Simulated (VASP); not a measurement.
# Al2Te (Fm-3m) in VASP: single point with PBE

Aim: the single point of Al2Te with PBE.

Program: VASP 6.6.1. These are calculated values, not measurements. Logs are shortened: lines on timing, memory, paths and dates and some standing lists are left out, and cuts for length are marked.

**1. The cell of the first run**

Symmetry: Fm-3m, No. 225, cubic system. Conventional cell: a = 6.989 Å, b = 6.989 Å, c = 6.989 Å, α = 90.00°, β = 90.00°, γ = 90.00°. Within 4.0 Å of Al (site symmetry -43m) lie 4 Te at 3.03 Å and 6 Al at 3.49 Å. Te (site symmetry m-3m) has 8 Al at 3.03 Å within 4.0 Å.

**2. Single point, PBE**

Input file INCAR:

```
SYSTEM = Al2Te
PREC = Accurate ; ENCUT = 500
EDIFF = 1E-6 ; ISMEAR = -1
SIGMA = 0.15 ; LREAL = .False.
LASPH = .True. ; NELM = 120
ALGO = Normal ; ISIF = 2
LWAVE = .False. ; LCHARG = .False.
GGA = PE ; NBANDS = 13
GGA_COMPAT = .False.
```

Input file KPOINTS:

```
Automatic mesh
0
Gamma
  10 10 10
  0 0 0
```

Input file POSCAR:

```
Al2Te
1.0
    0.0000000000      3.4947010527      3.4947010527
    3.4947010527      0.0000000000      3.4947010527
    3.4947010527      3.4947010527      0.0000000000
Al Te
2 1
Direct
    0.2500000000      0.2500000000      0.2500000000
    0.7500000000      0.7500000000      0.7500000000
    0.0000000000      0.0000000000      0.0000000000
```

Potentials or basis: VASP PAW PBE potentials, release 64 (Al, Te).

Command:

```console
$ cat potpaw_PBE.64/Al/POTCAR potpaw_PBE.64/Te/POTCAR > POTCAR
$ mpirun -np 1 vasp_std > vasp.out
```

OUTCAR:

```text
SYSTEM = Al2Te
   PREC = Accurate
   ENCUT = 500
   EDIFF = 1E-6
   ISMEAR = -1
   LREAL = .False.
   LASPH = .True.
   NELM = 120
   ISIF = 2
   GGA = PE

 ion  position               nearest neighbor table
   1  0.250  0.250  0.250-   3 3.03   3 3.03   3 3.03   3 3.03
   2  0.750  0.750  0.750-   3 3.03   3 3.03   3 3.03   3 3.03
   3  0.000  0.000  0.000-   2 3.03   2 3.03   2 3.03   1 3.03   2 3.03   1 3.03   1 3.03   1 3.03

  LATTYP: Found a face centered cubic cell.
 ALAT       =     6.9894021054

  Lattice vectors:

 A1 = (   0.0000000000,   3.4947010527,   3.4947010527)
 A2 = (   3.4947010527,   0.0000000000,   3.4947010527)
 A3 = (   3.4947010527,   3.4947010527,   0.0000000000)

Analysis of symmetry for initial positions (statically):
=====================================================================
 Subroutine PRICEL returns:
 Original cell was already a primitive cell.

 Routine SETGRP: Setting up the symmetry group for a
 face centered cubic supercell.

 Subroutine GETGRP returns: Found 48 space group operations
 (whereof 48 operations were pure point group operations)
 out of a pool of 48 trial point group operations.

The static configuration has the point symmetry O_h .

Analysis of symmetry for dynamics (positions and initial velocities):
=====================================================================
 Subroutine PRICEL returns:
 Original cell was already a primitive cell.

 Routine SETGRP: Setting up the symmetry group for a
 face centered cubic supercell.

 Subroutine GETGRP returns: Found 48 space group operations
 (whereof 48 operations were pure point group operations)
 out of a pool of 48 trial point group operations.

The dynamic configuration has the point symmetry O_h .

 Subroutine INISYM returns: Found 48 space group operations
 (whereof 48 operations are pure point group operations),
 and found     1 'primitive' translations

----------------------------------------------------------------------------------------

                                     Primitive cell

  volume of cell :      85.3611

  direct lattice vectors                    reciprocal lattice vectors
     0.000000000  3.494701053  3.494701053    -0.143073754  0.143073754  0.143073754
     3.494701053  0.000000000  3.494701053     0.143073754 -0.143073754  0.143073754
     3.494701053  3.494701053  0.000000000     0.143073754  0.143073754 -0.143073754

  length of vectors
     4.942253625  4.942253625  4.942253625     0.247811012  0.247811012  0.247811012

  position of ions in fractional coordinates (direct lattice)
[... 93 lines left out ...]
   NUPDOWN=      -1.0000    fix difference up-down
   EMIN   =  10.00;   EMAX   =-10.00  energy-range for DOS
   EFERMI =   0.00;   METHOD = LEGACY
   ISMEAR =    -1;   SIGMA  =   0.15  broadening in eV -4-tet -1-fermi 0-gaus
   EFERMI_NEDOS =   21; number of points for ismear=-14 and -15
   IALGO  =     38    algorithm
   IMIX   =      4    mixing-type and parameters
     AMIX     =   0.40;   BMIX     =  1.00
     AMIX_MAG =   1.60;   BMIX_MAG =  1.00
  volume/ion in A,a.u.               =      28.45       192.02
  Fermi-wavevector in a.u.,A,eV,Ry     =   0.851233  1.608597  9.858754  0.724598
  Thomas-Fermi vector in A             =   1.967334
   LORBIT       =      0    0 simple, 1 ext, 2 COOP (PROOUT), +10 PAW based schemes
   GGA     = PE    functional components
   LHFCALC =     F    Hartree Fock is set to
   AEXX    =    0.0000 exact exchange contribution
   IVDW    =     0    specifies the selected vdW correction
   LEPSILON=     F    determine dielectric tensor
   LRPA    =     F    only Hartree local field effects (RPA)
 non-spin polarized calculation
  energy-cutoff  :      500.00
  volume of cell :       85.36
 maximum number of plane-waves:      2200
   NGX = 17   NGY = 17   NGZ = 17

 number of electron      11.9999999 magnetization

 Free energy of the ion-electron system (eV)
  ---------------------------------------------------
  ext. energy  EPLUGINS =         0.00000000
  ---------------------------------------------------
  free energy    TOTEN  =        -9.33137328 eV

  energy without entropy =       -9.22837051  energy(sigma->0) =       -9.27987189

 E-fermi :   5.3134     XC(G=0):  -8.7017

 val. band max:        5.2907450901   @ k =  -0.3000   0.5000   0.2000
 cond. band min:       5.3139886375   @ k =   0.1000   0.1000   0.0000
 fundamental gap:      0.0232435474
 Fermi energy:         5.3133684731

 k-point     1 :       0.0000    0.0000    0.0000
  band No.  band energies     occupation
      1      -7.4907      2.00000
      2       1.4785      2.00000
      3       2.1150      2.00000
      4       2.1150      2.00000
      5       2.1150      2.00000
      6       4.1653      1.99905
      7       4.9780      1.80682
      8       4.9780      1.80682
      9       4.9780      1.80682
     10       9.0816      0.00000
     11       9.0816      0.00000
     12       9.0816      0.00000
     13       9.3018      0.00000
[... 354 lines left out ...]
  band No.  band energies     occupation
      1      -6.9254      2.00000
      2      -1.3043      2.00000
      3       0.5310      2.00000
      4       0.9507      2.00000
      5       2.3693      2.00000
      6       4.4384      1.99416
      7       6.2660      0.00348
      8       7.4028      0.00000
      9       8.0194      0.00000
     10       9.5591      0.00000
     11      10.1882      0.00000
     12      10.5762      0.00000
     13      11.3168      0.00000

 [... further k-points ...]

------------------------ aborting loop because EDIFF is reached ----------------------------------------

  FORCE on cell =-STRESS in cart. coord.  units (eV):
  Direction    XX          YY          ZZ          XY          YZ          ZX
  --------------------------------------------------------------------------------------
  -------------------------------------------------------------------------------------
  Total        0.0028567      0.0028567      0.0028567      0.0000000      0.0000000      0.0000000
  in kB        0.0536187      0.0536187      0.0536187      0.0000000      0.0000000      0.0000000
  external PRESSURE =       0.0536187 kB  Pullay stress =       0.0000000 kB

 VOLUME and BASIS-vectors are now :
 -----------------------------------------------------------------------------
  energy-cutoff  :      500.00
  volume of cell :       85.36
      direct lattice vectors                 reciprocal lattice vectors
     0.000000000  3.494701053  3.494701053    -0.143073754  0.143073754  0.143073754
     3.494701053  0.000000000  3.494701053     0.143073754 -0.143073754  0.143073754
     3.494701053  3.494701053  0.000000000     0.143073754  0.143073754 -0.143073754

 POSITION                                       TOTAL-FORCE (eV/Angst)
 -----------------------------------------------------------------------------------
      1.74735      1.74735      1.74735        -0.000000     -0.000000     -0.000000
      5.24205      5.24205      5.24205         0.000000      0.000000      0.000000
      0.00000      0.00000      0.00000        -0.000000     -0.000000      0.000000
 -----------------------------------------------------------------------------------
    total drift:                                0.000000      0.000000      0.000000

  FREE ENERGIE OF THE ION-ELECTRON SYSTEM (eV)
  ---------------------------------------------------
  free  energy   TOTEN  =        -9.3313732805 eV

  energy  without entropy=       -9.2283705080  energy(sigma->0) =       -9.27987189
```

OSZICAR:

```text
N       E                     dE             d eps       ncg     rms          rms(c)
DAV:   1     0.177566754594E+02    0.17757E+02   -0.40130E+03  1222   0.678E+02
DAV:   2    -0.785690932536E+01   -0.25614E+02   -0.24087E+02  1549   0.907E+01
DAV:   3    -0.931570667834E+01   -0.14588E+01   -0.14378E+01  1512   0.197E+01
DAV:   4    -0.933807400659E+01   -0.22367E-01   -0.22360E-01  1447   0.306E+00
DAV:   5    -0.933860014859E+01   -0.52614E-03   -0.52613E-03  1588   0.504E-01    0.103E+01
DAV:   6    -0.933351110041E+01    0.50890E-02   -0.50599E-03  1392   0.382E-01    0.631E+00
DAV:   7    -0.933133475928E+01    0.21763E-02   -0.75981E-03  1467   0.496E-01    0.212E-01
DAV:   8    -0.933133947422E+01   -0.47149E-05   -0.66105E-04  1400   0.137E-01    0.771E-02
DAV:   9    -0.933136959097E+01   -0.30117E-04   -0.82944E-05  1542   0.546E-02    0.310E-02
DAV:  10    -0.933137299657E+01   -0.34056E-05   -0.15571E-05  1367   0.186E-02    0.165E-02
DAV:  11    -0.933137328053E+01   -0.28395E-06   -0.15454E-06  1365   0.713E-03
   1 F= -.93313733E+01 E0= -.92798719E+01  d E =-.103003E+00
```

stdout:

```text
POSCAR found type information on POSCAR AlTe
 POSCAR found :  2 types and       3 ions
 scaLAPACK will be used
 LDA part: xc-table for (Slater+PW92), standard interpolation
 POSCAR, INCAR and KPOINTS ok, starting setup
 FFT: planning ... GRIDC
 FFT: planning ... GRID_SOFT
 FFT: planning ... GRID
 WAVECAR not read
 entering main loop
```

Run time: 28 s. Hardware: 1 thread of Intel Xeon (Emerald Rapids), shared host; peak memory 0.22 GiB.

Results:

- Free energy: -9.3314 eV
- Pressure: 0.0 GPa
- Band gap on the k mesh: zero (bands 6 and 7 overlap by 0.64 eV)

Caveat: spin-orbit coupling is left out, which moves the levels of the heavy elements.

The gap in the log of VASP goes by the Fermi energy; the results here count the filled bands.